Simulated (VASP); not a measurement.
Wanted: the native input for a VASP 6.6.1 run.

```yaml
Task: single point
Functional: PBE
Potentials_or_basis: VASP PAW PBE potentials, release 64 (Al, B, N)
Cutoff: 520 eV
k_mesh: 4 × 4 × 6
Occupations: gaussian, width 0.1 eV
Spin: no spin polarisation
Dipole_correction: no
Further_INCAR_settings: ALGO = Normal; EDIFF = 1e-06; NBANDS = 31
```

The structure of Al2B3N5 lies in POSCAR:

```
Al2B3N5
1.0
    2.2750511300     -6.5675069000      0.0000000000
    2.2750511300      6.5675069000      0.0000000000
   -1.5167007500      0.0000000000      3.5411052500
Al B N
2 3 5
Direct
    0.5996712200      0.1996712200      0.9990136600
    0.1996712200      0.5996712200      0.9990136600
    0.7996712200      0.9996712200      0.9990136600
    0.3996712200      0.3996712200      0.9990136600
    0.9996712200      0.7996712200      0.9990136600
    0.1327617900      0.3327617900      0.9982853800
    0.7327617900      0.7327617900      0.9982853800
    0.3327617900      0.1327617900      0.9982853800
    0.9327617900      0.5327617900      0.9982853800
    0.5327617900      0.9327617900      0.9982853800
```

The input as run:

INCAR

```
SYSTEM = Al2B3N5
ALGO = Normal
EDIFF = 1E-6
ENCUT = 520
GGA = PE
ISIF = 2
ISMEAR = 0
LASPH = .TRUE.
LCHARG = .FALSE.
LREAL = .FALSE.
LWAVE = .FALSE.
NBANDS = 31
NELM = 80
PREC = Accurate
SIGMA = 0.1
```

KPOINTS

```
k-points
0
G
  4 4 6
  0 0 0
```

Potentials or basis: VASP PAW PBE potentials, release 64 (Al, B, N).

The run is started by

```console
$ cat potpaw_PBE.64/Al/POTCAR potpaw_PBE.64/B/POTCAR potpaw_PBE.64/N/POTCAR > POTCAR
$ mpirun -np 1 vasp_std > vasp.out
```

Results of the run:

* Pressure: 49.7 GPa
* Largest force: 14.401 eV/Å
* Band gap on the k mesh: 3.53 eV (least direct gap 3.85 eV)

Caveat: the stress differs along the axes, from 1 to 75 GPa; forces of over 1 eV/Å act on the atoms, so gaps and moduli don't describe the material at rest.

Run time: 84 s on 1 thread of AMD EPYC 9R45 96-Core Processor (Zen 5) (shared host), peak memory 0.29 GiB.
